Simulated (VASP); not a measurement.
Input of a VASP 6.6.1 run:

Contents of INCAR:

```
ALGO = Normal
EDIFF = 1E-6
ENCUT = 520
GGA = PE
ISIF = 2
ISMEAR = 0
LASPH = T
LCHARG = F
LREAL = F
LWAVE = F
NBANDS = 21
NELM = 60
PREC = Accurate
SIGMA = 0.01
```

Contents of KPOINTS:

```
k-points
0
Gamma
  4 4 4
```

POSCAR

```
PbF2
1.0
    0.0000000000      2.9458082858      2.9458082858
    2.9458082858      0.0000000000      2.9458082858
    2.9458082858      2.9458082858      0.0000000000
Pb F
1 2
Direct
    0.0000000000      0.0000000000      0.0000000000
    0.2500000000      0.2500000000      0.2500000000
    0.7500000000      0.7500000000      0.7500000000
```

Potentials or basis: VASP PAW PBE potentials, release 64 (Pb_d, F).

Command:

```bash
$ cat potpaw_PBE.64/Pb_d/POTCAR potpaw_PBE.64/F/POTCAR > POTCAR
$ mpirun -np 1 vasp_std > vasp.out
```

Q: Estimate the pressure.

A: 4.0 GPa.

Q: What does it give for the band gap on the k mesh?

A: 4.41 eV (least direct gap 4.56 eV).

Caveat: the k points lie up to 0.46 Å⁻¹ apart; spin-orbit coupling is left out, which moves the levels of the heavy elements. As with any semilocal functional, this PBE gap is likely too small.

Timing: the PBE single point behind this (3 atoms in its input) needed 14 s of wall time on one MPI rank of AMD EPYC 7R43 (Zen 3). The host was shared, so the time is rough.
